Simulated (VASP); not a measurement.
Input of a VASP 6.6.1 run:

Contents of INCAR:

```
  ALGO = Normal
  EDIFF = 1E-6
  ENCUT = 400
  GGA = PE
  GGA_COMPAT = False
  ISIF = 2
  ISMEAR = -1
  LASPH = True
  LCHARG = False
  LREAL = Auto
  LWAVE = False
  NBANDS = 84
  NELECT = 126.0
  NELM = 120
  PREC = Accurate
  SIGMA = 0.01
```

Contents of KPOINTS:

```
Automatic mesh
0
Gamma
  1 1 1
  0.25 0.25 0.25
```

Contents of POSCAR:

```
Si30P
1.0
   -5.4697269700      5.4697269700      5.4697269700
    5.4697269700     -5.4697269700      5.4697269700
    5.4697269700      5.4697269700     -5.4697269700
Si P
30 1
Direct
   -0.0005248891      0.0070631496      0.2512608961
   -0.0004106238      0.2510699359      0.0075378534
    0.0029754684      0.5010891796      0.7520289445
    0.0030577395      0.7517476690      0.5013814245
    0.2493670173      0.0009172304      0.0011762013
    0.2497405277      0.2571834038      0.7519751027
    0.2497701453      0.7517679626      0.2575379005
    0.4933625599     -0.0049479618      0.7449999831
    0.5046754646      0.2594140453      0.5014835320
    0.5047153204      0.5012241955      0.2597165284
    0.4933272748      0.7446997853     -0.0047159575
    0.7495793707      0.0014097596      0.5014688146
    0.7521674341      0.2505624152      0.2508630700
    0.7495559692      0.5011476834      0.0016756778
    0.7467371813      0.7430619521      0.7433298814
    0.0004622717      0.0021706751      0.5015541937
    0.0116451882      0.2677898747      0.2682202435
    0.0004949973      0.5012972339      0.0025386093
    0.0001908688      0.7501192514      0.7503854438
    0.2505161606      0.0048571894      0.2534836762
    0.2505370026      0.2532396055      0.0051367281
    0.2448879089      0.5005199556      0.7344287059
    0.2450130523      0.7341811615      0.5009041612
    0.4992964941     -0.0000683764      0.0001964449
    0.4983320950      0.2525094045      0.7493529426
    0.4983320950      0.7490821795      0.2528110649
    0.7469687285     -0.0023136438      0.7501036199
    0.7509908671      0.2521731903      0.5015002604
    0.7510451660      0.5012380901      0.2524856373
    0.7468984325      0.7497133810     -0.0021183873
    0.4969511303      0.5013157905      0.5015839941
```

Potentials or basis: VASP PAW PBE potentials, release 64 (Si, P).

Command:

```bash
$ cat potpaw_PBE.64/Si/POTCAR potpaw_PBE.64/P/POTCAR > POTCAR
$ mpirun -np 1 vasp_std > vasp.out
```

(1) Estimate the largest force.

## Answers

(1) 0.007 eV/Å.

Caveat: the k points lie up to 0.81 Å⁻¹ apart, too coarse for converged energies, forces and pressures; the cell carries a net charge on a neutralising background, which shifts energy and pressure.

The PBE single point behind this (31 atoms in its input) took 2.2 min of wall time on one MPI rank of Intel Xeon (Emerald Rapids). The host was shared with other jobs.
